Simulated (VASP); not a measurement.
# Sn2Ge (P-3m1) in VASP: settings compared, part 2 of 3

VASP 6.6.1. The steps go on from the part before.

## Step 3: Single point, PBE

This run uses another cell than the first one, of 31.04 Å³/atom.

INCAR reads:

```
SYSTEM = Sn2Ge
ALGO = Normal
EDIFF = 1E-6
ENCUT = 520
GGA = PE
ISIF = 2
ISMEAR = -1
LASPH = .TRUE.
LCHARG = .FALSE.
LREAL = .FALSE.
LWAVE = .FALSE.
NBANDS = 51
NELM = 100
PREC = Accurate
SIGMA = 0.02
```

KPOINTS reads:

```
k-points
0
G
  6 6 2
  0 0 0
```

POSCAR reads:

```
Sn2Ge
1.0
    4.4544766959      0.0000000000      0.0000000000
   -2.2272383479      3.8576899792      0.0000000000
    0.0000000000      0.0000000000     10.8392198722
Ge Sn
2 4
Direct
    0.0000000000      0.0000000000      0.8860075590
    0.0000000000      0.0000000000      0.1139924410
    0.6666666667      0.3333333333      0.5487245238
    0.3333333333      0.6666666667      0.1894826606
    0.6666666667      0.3333333333      0.8105173394
    0.3333333333      0.6666666667      0.4512754762
```

Potentials or basis: VASP PAW PBE potentials, release 64 (Ge_d, Sn_d).

Started as:

```sh
> cat potpaw_PBE.64/Ge_d/POTCAR potpaw_PBE.64/Sn_d/POTCAR > POTCAR
> mpirun -np 1 vasp_std > vasp.out
```

OUTCAR:

```text
SYSTEM = Sn2Ge
   EDIFF = 1E-6
   ENCUT = 520
   GGA = PE
   ISIF = 2
   ISMEAR = -1
   LASPH = .TRUE.
   LREAL = .FALSE.
   NELM = 100
   PREC = Accurate

 ion  position               nearest neighbor table
   1  0.000  0.000  0.886-   2 2.47   5 2.70   5 2.70   5 2.70
   2  0.000  0.000  0.114-   1 2.47   4 2.70   4 2.70   4 2.70
   3  0.667  0.333  0.549-   6 2.78   6 2.78   6 2.78   5 2.84
   4  0.333  0.667  0.189-   2 2.70   2 2.70   2 2.70   6 2.84
   5  0.667  0.333  0.811-   1 2.70   1 2.70   1 2.70   3 2.84
   6  0.333  0.667  0.451-   3 2.78   3 2.78   3 2.78   4 2.84

  LATTYP: Found a hexagonal cell.
 ALAT       =     4.4544766959
 C/A-ratio  =     2.4333318170

  Lattice vectors:

 A1 = (   4.4544766959,   0.0000000000,   0.0000000000)
 A2 = (  -2.2272383479,   3.8576899792,   0.0000000000)
 A3 = (   0.0000000000,   0.0000000000,  10.8392198722)

Analysis of symmetry for initial positions (statically):
=====================================================================
 Subroutine PRICEL returns:
 Original cell was already a primitive cell.
[... 170 lines left out ...]
 cond. band min:       5.1953838792   @ k =   0.5000  -0.0000   0.5000
 fundamental gap:      0.1171513954
 Fermi energy:         5.1324895094

 k-point     1 :       0.0000    0.0000    0.0000
  band No.  band energies     occupation
      1     -19.5012      2.00000
      2     -19.4254      2.00000
      3     -19.4254      2.00000
      4     -19.4049      2.00000
      5     -19.4049      2.00000
      6     -19.3924      2.00000
[... 745 lines left out ...]
     50       9.8129      0.00000
     51      10.0798      0.00000

------------------------ aborting loop because EDIFF is reached ----------------------------------------

  FORCE on cell =-STRESS in cart. coord.  units (eV):
  Direction    XX          YY          ZZ          XY          YZ          ZX
  --------------------------------------------------------------------------------------
  -------------------------------------------------------------------------------------
  Total        2.0669937      2.0669937      2.1132532      0.0000000      0.0000000     -0.0000000
  in kB       17.7798338     17.7798338     18.1777481      0.0000000      0.0000000     -0.0000000
  external PRESSURE =      17.9124719 kB  Pullay stress =       0.0000000 kB

 VOLUME and BASIS-vectors are now :
 -----------------------------------------------------------------------------
  energy-cutoff  :      520.00
  volume of cell :      186.26
      direct lattice vectors                 reciprocal lattice vectors
     4.454476696  0.000000000  0.000000000     0.224493261  0.129611245  0.000000000
    -2.227238348  3.857689979  0.000000000     0.000000000  0.259222489  0.000000000
     0.000000000  0.000000000 10.839219872     0.000000000  0.000000000  0.092257562

 POSITION                                       TOTAL-FORCE (eV/Angst)
 -----------------------------------------------------------------------------------
      0.00000      0.00000      9.60363         0.000000      0.000000     -0.079475
      0.00000      0.00000      1.23559        -0.000000     -0.000000      0.079475
      2.22724      1.28590      5.94775         0.000000     -0.000000      0.039239
     -0.00000      2.57179      2.05384        -0.000000      0.000000     -0.009133
      2.22724      1.28590      8.78538        -0.000000     -0.000000      0.009133
     -0.00000      2.57179      4.89147         0.000000      0.000000     -0.039239
 -----------------------------------------------------------------------------------
    total drift:                                0.000000      0.000000      0.000000

  FREE ENERGIE OF THE ION-ELECTRON SYSTEM (eV)
  ---------------------------------------------------
  free  energy   TOTEN  =       -24.1392085540 eV

  energy  without entropy=      -24.1386578298  energy(sigma->0) =      -24.13893319
```

OSZICAR:

```text
N       E                     dE             d eps       ncg     rms          rms(c)
DAV:   1     0.919452977029E+03    0.91945E+03   -0.41669E+04  1595   0.317E+03
DAV:   2     0.164822257768E+03   -0.75463E+03   -0.73615E+03  1428   0.840E+02
DAV:   3    -0.101200923405E+02   -0.17494E+03   -0.17258E+03  1529   0.263E+02
DAV:   4    -0.239962888827E+02   -0.13876E+02   -0.13735E+02  1682   0.820E+01
DAV:   5    -0.243968580329E+02   -0.40057E+00   -0.39985E+00  1717   0.148E+01    0.541E+00
DAV:   6    -0.241931455349E+02    0.20371E+00   -0.28382E-01  2034   0.667E+00    0.320E+00
DAV:   7    -0.241323062509E+02    0.60839E-01   -0.31488E-01  1650   0.454E+00    0.426E-01
DAV:   8    -0.241361334454E+02   -0.38272E-02   -0.64247E-02  1648   0.318E+00    0.226E-01
DAV:   9    -0.241382729147E+02   -0.21395E-02   -0.97994E-03  1717   0.789E-01    0.104E-01
DAV:  10    -0.241389692312E+02   -0.69632E-03   -0.11387E-03  1978   0.228E-01    0.460E-02
DAV:  11    -0.241391995115E+02   -0.23028E-03   -0.34801E-04  1551   0.140E-01    0.113E-02
DAV:  12    -0.241392008369E+02   -0.13253E-05   -0.20414E-05  1896   0.673E-02    0.557E-03
DAV:  13    -0.241392079439E+02   -0.71070E-05   -0.19529E-05  1242   0.309E-02    0.222E-03
DAV:  14    -0.241392085540E+02   -0.61011E-06   -0.32743E-06  1456   0.263E-02
   1 F= -.24139209E+02 E0= -.24138933E+02  d E =-.550724E-03
```

It took 2.5 min on 1 thread of Oxide Virtual Turin-like, shared host; peak memory 0.33 GiB.

Results:

| Item | Value |
| --- | --- |
| Free energy | -24.1392 eV |
| Pressure | 1.8 GPa |
| Largest force | 0.079 eV/Å |
| Band gap on the k mesh | zero (bands 42 and 43 overlap by 0.20 eV) |

Forces in eV/Å, atoms in the order of the input:
```
Ge   0.000  0.000 -0.079
Ge   0.000  0.000  0.079
Sn   0.000  0.000  0.039
Sn   0.000  0.000 -0.009
Sn   0.000  0.000  0.009
Sn   0.000  0.000 -0.039
```

Caveat: semilocal functionals underestimate gaps, and a narrow one can read as zero; spin-orbit coupling is left out, which moves the levels of the heavy elements.

## Step 4: Single point, PBE

This run uses another cell than the first one, of 32.31 Å³/atom.

INCAR reads:

```
SYSTEM = Sn2Ge
  ALGO = Normal
  EDIFF = 1E-7
  ENCUT = 520
  GGA = PE
  ISIF = 2
  ISMEAR = -1
  LASPH = .True.
  LCHARG = .False.
  LREAL = .False.
  LWAVE = .False.
  NBANDS = 51
  NELM = 60
  PREC = Accurate
  SIGMA = 0.02
```

KPOINTS reads:

```
k-points
0
Gamma
  6 6 2
  0 0 0
```

POSCAR reads:

```
Sn2Ge
1.0
    4.5113769734      0.0000000000      0.0000000000
   -2.2556884867      3.9069670651      0.0000000000
    0.0000000000      0.0000000000     10.9999751050
Ge Sn
2 4
Direct
    0.0000000000      0.0000000000      0.8859405992
    0.0000000000      0.0000000000      0.1140594008
    0.6666666667      0.3333333333      0.5490957207
    0.3333333333      0.6666666667      0.1894226420
    0.6666666667      0.3333333333      0.8105773580
    0.3333333333      0.6666666667      0.4509042793
```

Potentials or basis: VASP PAW PBE potentials, release 64 (Ge_d, Sn_d).

Started as:

```sh
> cat potpaw_PBE.64/Ge_d/POTCAR potpaw_PBE.64/Sn_d/POTCAR > POTCAR
> mpirun -np 1 vasp_std > vasp.out
```

OUTCAR:

```text
SYSTEM = Sn2Ge
   EDIFF = 1E-7
   ENCUT = 520
   GGA = PE
   ISIF = 2
   ISMEAR = -1
   LASPH = .True.
   LREAL = .False.
   NELM = 60
   PREC = Accurate

 ion  position               nearest neighbor table
   1  0.000  0.000  0.886-   2 2.51   5 2.73   5 2.73   5 2.73
   2  0.000  0.000  0.114-   1 2.51   4 2.73   4 2.73   4 2.73
   3  0.667  0.333  0.549-   6 2.82   6 2.82   6 2.82   5 2.88
   4  0.333  0.667  0.189-   2 2.73   2 2.73   2 2.73   6 2.88
   5  0.667  0.333  0.811-   1 2.73   1 2.73   1 2.73   3 2.88
   6  0.333  0.667  0.451-   3 2.82   3 2.82   3 2.82   4 2.88

  LATTYP: Found a hexagonal cell.
 ALAT       =     4.5113769734
 C/A-ratio  =     2.4382744270

  Lattice vectors:

 A1 = (   4.5113769734,   0.0000000000,   0.0000000000)
 A2 = (  -2.2556884867,   3.9069670651,   0.0000000000)
 A3 = (   0.0000000000,   0.0000000000,  10.9999751050)

Analysis of symmetry for initial positions (statically):
=====================================================================
 Subroutine PRICEL returns:
 Original cell was already a primitive cell.

 Routine SETGRP: Setting up the symmetry group for a
 hexagonal supercell.

 Subroutine GETGRP returns: Found 12 space group operations
 (whereof 12 operations were pure point group operations)
 out of a pool of 24 trial point group operations.

The static configuration has the point symmetry D_3d.

Analysis of symmetry for dynamics (positions and initial velocities):
=====================================================================
 Subroutine PRICEL returns:
 Original cell was already a primitive cell.

 Routine SETGRP: Setting up the symmetry group for a
 hexagonal supercell.

 Subroutine GETGRP returns: Found 12 space group operations
 (whereof 12 operations were pure point group operations)
 out of a pool of 24 trial point group operations.

The dynamic configuration has the point symmetry D_3d.

 Subroutine INISYM returns: Found 12 space group operations
 (whereof 12 operations are pure point group operations),
 and found     1 'primitive' translations

----------------------------------------------------------------------------------------

                                     Primitive cell

  volume of cell :     193.8834

  direct lattice vectors                    reciprocal lattice vectors
     4.511376973  0.000000000  0.000000000     0.221661813  0.127976508  0.000000000
    -2.255688487  3.906967065  0.000000000     0.000000000  0.255953015  0.000000000
     0.000000000  0.000000000 10.999975105     0.000000000  0.000000000  0.090909297

  length of vectors
     4.511376973  4.511376973 10.999975105     0.255953015  0.255953015  0.090909297

  position of ions in fractional coordinates (direct lattice)
     0.000000000  0.000000000  0.885940599
     0.000000000  0.000000000  0.114059401
     0.666666667  0.333333333  0.549095721
     0.333333333  0.666666667  0.189422642
     0.666666667  0.333333333  0.810577358
     0.333333333  0.666666667  0.450904279

  ion indices of the primitive-cell ions
   primitive index   ion index
                 1           1
                 2           2
                 3           3
[... 34 lines left out ...]
  0.333333  0.000000  0.000000      6.000000
  0.500000 -0.000000  0.000000      3.000000
  0.166667  0.166667  0.000000      6.000000
  0.333333  0.166667  0.000000     12.000000
  0.333333  0.333333  0.000000      2.000000
  0.000000  0.000000  0.500000      1.000000
  0.166667  0.000000  0.500000      6.000000
  0.333333  0.000000  0.500000      6.000000
  0.500000 -0.000000  0.500000      3.000000
  0.166667  0.166667  0.500000      6.000000
  0.333333  0.166667  0.500000     12.000000
  0.333333  0.333333  0.500000      2.000000
   k-points           NKPTS =     14   k-points in BZ     NKDIM =     14   number of bands    NBANDS=     51
   number of dos      NEDOS =    301   number of ions     NIONS =      6
   total plane-waves  NPLWV = 108864
   dimension x,y,z NGX =    36 NGY =   36 NGZ =   84
   dimension x,y,z NGXF=    72 NGYF=   72 NGZF=  168
   ions per type =               2   4
   NGX,Y,Z   is equivalent  to a cutoff of  13.27, 13.27, 12.70 a.u.
   NGXF,Y,Z  is equivalent  to a cutoff of  26.53, 26.53, 25.39 a.u.
 SYSTEM =  Sn2Ge
   PREC   = accura    normal or accurate (medium, high low for compatibility)
   ISTART =      0    job   : 0-new  1-cont  2-samecut
   ICHARG =      2    charge: 1-file 2-atom 10-const
   ISPIN  =      1    spin polarized calculation?
   LNONCOLLINEAR =      F non collinear calculations
   LSORBIT =      F    spin-orbit coupling
   LASPH  =      T    aspherical Exc in radial PAW
   ENCUT  =  520.0 eV  38.22 Ry    6.18 a.u.   8.39  8.39 20.45*2*pi/ulx,y,z
   NELM   =     60;   NELMIN=  2; NELMDL= -5     # of ELM steps
   EDIFF  = 0.1E-06   stopping-criterion for ELM
   LREAL  =      F    real-space projection
   EDIFFG = 0.1E-05   stopping-criterion for IOM
   NSW    =      0    number of steps for IOM
   IBRION =     -1    ionic relax: 0-MD 1-quasi-New 2-CG
   NFREE  =      0    steps in history (QN), initial steepest desc. (CG)
   ISIF   =      2    stress and relaxation
   ISYM   =      2    0-nonsym 1-usesym 2-fastsym
   POTIM  = 0.5000    time-step for ionic-motion
   TEBEG  =    0.0;   TEEND  =   0.0 temperature during run
   PSTRESS=    0.0 pullay stress
   NELECT =      84.0000    total number of electrons
   NUPDOWN=      -1.0000    fix difference up-down
   EMIN   =  10.00;   EMAX   =-10.00  energy-range for DOS
   EFERMI =   0.00;   METHOD = LEGACY
   ISMEAR =    -1;   SIGMA  =   0.02  broadening in eV -4-tet -1-fermi 0-gaus
   EFERMI_NEDOS =   21; number of points for ismear=-14 and -15
   IALGO  =     38    algorithm
   IMIX   =      4    mixing-type and parameters
     AMIX     =   0.40;   BMIX     =  1.00
     AMIX_MAG =   1.60;   BMIX_MAG =  1.00
  volume/ion in A,a.u.               =      32.31       218.06
  Fermi-wavevector in a.u.,A,eV,Ry     =   1.238762  2.340920 20.878552  1.534530
  Thomas-Fermi vector in A             =   2.373273
   LORBIT       =      0    0 simple, 1 ext, 2 COOP (PROOUT), +10 PAW based schemes
   GGA     = PE    functional components
   LHFCALC =     F    Hartree Fock is set to
   AEXX    =    0.0000 exact exchange contribution
   IVDW    =     0    specifies the selected vdW correction
   LEPSILON=     F    determine dielectric tensor
   LRPA    =     F    only Hartree local field effects (RPA)
 non-spin polarized calculation
  energy-cutoff  :      520.00
  volume of cell :      193.88
 maximum number of plane-waves:      5279
 NGX is ok and might be reduce to    36
   NGX = 17   NGY = 17   NGZ = 41

 number of electron      84.0000030 magnetization

 Free energy of the ion-electron system (eV)
  ---------------------------------------------------
  ext. energy  EPLUGINS =         0.00000000
  ---------------------------------------------------
  free energy    TOTEN  =       -24.18162242 eV

  energy without entropy =      -24.17976268  energy(sigma->0) =      -24.18069255

 E-fermi :   4.6974     XC(G=0):  -8.8753

 val. band max:        4.5528742921   @ k =   0.1667   0.0000   0.5000
 cond. band min:       4.6980747790   @ k =   0.0000   0.0000   0.5000
 fundamental gap:      0.1452004869
 Fermi energy:         4.6973907962

 k-point     1 :       0.0000    0.0000    0.0000
  band No.  band energies     occupation
      1     -19.8377      2.00000
      2     -19.7703      2.00000
      3     -19.7703      2.00000
      4     -19.7529      2.00000
      5     -19.7529      2.00000
      6     -19.7420      2.00000
[... 745 lines left out ...]
     50       9.3512      0.00000
     51       9.5646      0.00000

------------------------ aborting loop because EDIFF is reached ----------------------------------------

  FORCE on cell =-STRESS in cart. coord.  units (eV):
  Direction    XX          YY          ZZ          XY          YZ          ZX
  --------------------------------------------------------------------------------------
  -------------------------------------------------------------------------------------
  Total       -0.0489812     -0.0489812      0.0060018      0.0000000      0.0000000      0.0000000
  in kB       -0.4047615     -0.4047615      0.0495963      0.0000000      0.0000000      0.0000000
  external PRESSURE =      -0.2533089 kB  Pullay stress =       0.0000000 kB

 VOLUME and BASIS-vectors are now :
 -----------------------------------------------------------------------------
  energy-cutoff  :      520.00
  volume of cell :      193.88
      direct lattice vectors                 reciprocal lattice vectors
     4.511376973  0.000000000  0.000000000     0.221661813  0.127976508  0.000000000
    -2.255688487  3.906967065  0.000000000     0.000000000  0.255953015  0.000000000
     0.000000000  0.000000000 10.999975105     0.000000000  0.000000000  0.090909297

 POSITION                                       TOTAL-FORCE (eV/Angst)
 -----------------------------------------------------------------------------------
      0.00000      0.00000      9.74532         0.000000     -0.000000     -0.000246
      0.00000      0.00000      1.25465         0.000000      0.000000      0.000246
      2.25569      1.30232      6.04004         0.000000     -0.000000      0.000565
     -0.00000      2.60464      2.08364        -0.000000      0.000000     -0.002645
      2.25569      1.30232      8.91633        -0.000000      0.000000      0.002645
     -0.00000      2.60464      4.95994         0.000000      0.000000     -0.000565
 -----------------------------------------------------------------------------------
    total drift:                               -0.000000     -0.000000     -0.000000

  FREE ENERGIE OF THE ION-ELECTRON SYSTEM (eV)
  ---------------------------------------------------
  free  energy   TOTEN  =       -24.1816224235 eV

  energy  without entropy=      -24.1797626799  energy(sigma->0) =      -24.18069255
```

Wall time 4.1 min (1 thread of Oxide Virtual Turin-like, shared host); peak memory 0.34 GiB.

What came out:

| Item | Value |
| --- | --- |
| Free energy | -24.1816 eV |
| Pressure | 0.0 GPa |
| Band gap on the k mesh | zero (bands 42 and 43 overlap by 0.17 eV) |

Forces on the atoms (eV/Å):
```
Ge   0.000  0.000  0.000
Ge   0.000  0.000  0.000
Sn   0.000  0.000  0.001
Sn   0.000  0.000 -0.003
Sn   0.000  0.000  0.003
Sn   0.000  0.000 -0.001
```

Caveat: semilocal functionals underestimate gaps, and a narrow one can read as zero; spin-orbit coupling is left out, which moves the levels of the heavy elements.

## Step 5: Single point, r2SCAN

This run uses another cell than the first one, of 31.04 Å³/atom.

POSCAR reads:

```
Sn2Ge
1.0
    4.4544766959      0.0000000000      0.0000000000
   -2.2272383479      3.8576899792      0.0000000000
    0.0000000000      0.0000000000     10.8392198722
Ge Sn
2 4
Direct
    0.0000000000      0.0000000000      0.8860075590
    0.0000000000      0.0000000000      0.1139924410
    0.6666666667      0.3333333333      0.5487245238
    0.3333333333      0.6666666667      0.1894826606
    0.6666666667      0.3333333333      0.8105173394
    0.3333333333      0.6666666667      0.4512754762
```

INCAR.step1 reads:

```
ALGO     = Normal         # electronic algorithm
EDIFF    = 1E-4           # SCF threshold, eV
ENCUT    = 520            # plane-wave cutoff, eV
GGA      = PE             # functional
ISMEAR   = -1             # smearing method
LASPH    = T              # aspherical terms in the spheres
LCHARG   = F              # write CHGCAR
LREAL    = F              # projectors in reciprocal space
LWAVE    = T              # write WAVECAR
NBANDS   = 51             # bands
NELM     = 60             # most SCF steps
PREC     = Accurate       # precision mode
SIGMA    = 0.02           # smearing width, eV
```

INCAR.step2 reads:

```
ALGO     = Normal         # electronic algorithm
EDIFF    = 1E-7           # SCF threshold, eV
ENCUT    = 520            # plane-wave cutoff, eV
ISIF     = 2              # what is computed and relaxed
ISMEAR   = -1             # smearing method
ISTART   = 1            
LASPH    = T              # aspherical terms in the spheres
LCHARG   = F              # write CHGCAR
LMIXTAU  = T            
LREAL    = F              # projectors in reciprocal space
LWAVE    = F              # write WAVECAR
METAGGA  = R2SCAN         # meta-GGA
NBANDS   = 51             # bands
NELM     = 60             # most SCF steps
PREC     = Accurate       # precision mode
SIGMA    = 0.02           # smearing width, eV
```

KPOINTS reads:

```
k-points
0
Gamma
  6 6 2
```

Started as:

```sh
> cat potpaw_PBE.64/Ge_d/POTCAR potpaw_PBE.64/Sn_d/POTCAR > POTCAR
> cp INCAR.step1 INCAR
> mpirun -np 1 vasp_std > vasp.out
> cp INCAR.step2 INCAR
> mpirun -np 1 vasp_std > vasp.out
```

It took 20 min on 1 thread of Oxide Virtual Turin-like, shared host; peak memory 0.38 GiB.

Results (log left out):

| Quantity | Value |
| --- | --- |
| Free energy | -126.4528 eV |
| Pressure | 0.0 GPa |
| Largest force | 0.008 eV/Å |
| Band gap on the k mesh | zero (bands 42 and 43 overlap by 0.21 eV) |

Forces on the atoms (eV/Å):
```
Ge   0.000  0.000 -0.008
Ge   0.000  0.000  0.008
Sn   0.000  0.000  0.000
Sn   0.000  0.000 -0.004
Sn   0.000  0.000  0.004
Sn   0.000  0.000  0.000
```

Levels at points of the mesh, in eV from the Fermi level:
```csv
k point,band 38,band 39,band 40,band 41,band 42,band 43,band 44,band 45,band 46,band 47
"(0.00, 0.00, 0.00)",-0.68,-0.68,-0.56,-0.30,0.10,0.21,0.21,1.13,2.52,2.52
"(0.50, 0.00, 0.00)",-2.75,-2.58,-2.46,-1.65,-1.50,0.88,1.08,1.59,1.80,3.51
"(0.00, 0.00, 0.50)",-1.40,-0.42,-0.41,-0.27,-0.11,-0.11,0.58,1.48,3.07,3.07
"(0.50, 0.00, 0.50)",-3.09,-2.66,-2.08,-1.14,-1.10,0.25,0.91,1.64,2.61,2.78
```

Caveat: semilocal functionals underestimate gaps, and a narrow one can read as zero; the PAW data sets were made with another functional, which shifts forces and pressure a little; spin-orbit coupling is left out, which moves the levels of the heavy elements.

[end of part 2 of 3]

The gap in the log of VASP goes by the Fermi energy; the results here count the filled bands.